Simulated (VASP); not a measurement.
The system is Li2Sn.

```
Li Sn
1.0
    -1.93722    1.93722    6.73568
     1.93722   -1.93722    6.73568
     1.93722    1.93722   -6.73568
Li Sn
4 2
Cartesian
  0.0000 0.0000 5.6108
  1.9372 0.0000 2.2430
  1.9372 0.0000 4.4927
  0.0000 0.0000 7.8605
  0.0000 0.0000 0.0000
  0.0000 1.9372 3.3678
```

- Program: VASP 6.6.1
- Task: relaxation of cell and atoms
- Functional: PBE
- Potentials or basis: VASP PAW PBE potentials, release 64 (Li_sv, Sn_d)
- Cutoff: 600 eV
- k mesh: 6 × 6 × 6
- Occupations: gaussian, width 0.1 eV
- Spin: no spin polarisation

At the start: pressure 4.6 GPa; volume 16.85 Å³/atom.

Problem. How do energy, volume and symmetry change on relaxing?

Solution. Over 15 steps the energy falls by 102.0 meV/atom and the volume is 19.19 Å³/atom (+13.9 %); space group I4_1/amd (No. 141, to 0.1 Å) before and after.

Step by step:
| step | energy change (eV) | largest force (eV/Å) | pressure (GPa) | volume (Å³) |
| --- | --- | --- | --- | --- |
| 1 | 0.0000 | 0.0220 | 4.55 | 101.11 |
| 2 | -0.1518 | 0.0147 | 1.86 | 108.28 |
| 3 | -0.1971 | 0.0589 | -0.66 | 117.92 |
| 4 | -0.1996 | 0.0518 | -0.27 | 116.21 |
| 5 | -0.2211 | 0.0814 | -0.28 | 116.40 |
| 6 | -0.2867 | 0.1558 | -0.28 | 116.84 |
| 7 | -0.4269 | 0.2535 | -0.48 | 117.05 |
| 8 | -0.5723 | 0.2590 | -0.38 | 115.05 |
| 9 | -0.5681 | 0.2549 | -0.63 | 116.18 |
| 10 | -0.5831 | 0.2440 | -0.55 | 115.80 |
| 11 | -0.5850 | 0.2526 | -0.48 | 115.49 |
| 12 | -0.5854 | 0.2473 | -0.52 | 115.67 |
| 13 | -0.5855 | 0.0295 | 1.20 | 111.54 |
| 14 | -0.6033 | 0.1082 | 0.25 | 113.58 |
| 15 | -0.6122 | 0.0183 | -0.07 | 115.16 |

Final structure:
```yaml
crystal:
  lattice:
    - [-1.79204, 1.79204, 8.96519]
    - [1.79204, -1.79204, 8.96519]
    - [1.79204, 1.79204, -8.96519]
  atoms:
    - { symbol: Li, position: [0.42333, 0.42333, 0.00000] }
    - { symbol: Li, position: [0.17333, 0.67333, 0.50000] }
    - { symbol: Li, position: [0.32667, 0.82667, 0.50000] }
    - { symbol: Li, position: [0.57667, 0.57667, 0.00000] }
    - { symbol: Sn, position: [0.00000, 0.00000, 0.00000] }
    - { symbol: Sn, position: [0.75000, 0.25000, 0.50000] }
```

Caveat: the cutoff is under 1.25 times the usual one of these potentials, so pressure, stress and relaxed cells hold a basis-set (Pulay) error; a cell axis changed by over 15 % at a fixed basis, so the end point is rough.

The PBE cell relaxation behind this (6 atoms in its input) took 40 min of wall time on one MPI rank of Intel Xeon Platinum 8259CL (Skylake/Cascade Lake). Launch command: `mpirun -np 1 vasp_std > vasp.out`. The host was shared, so the time is rough.
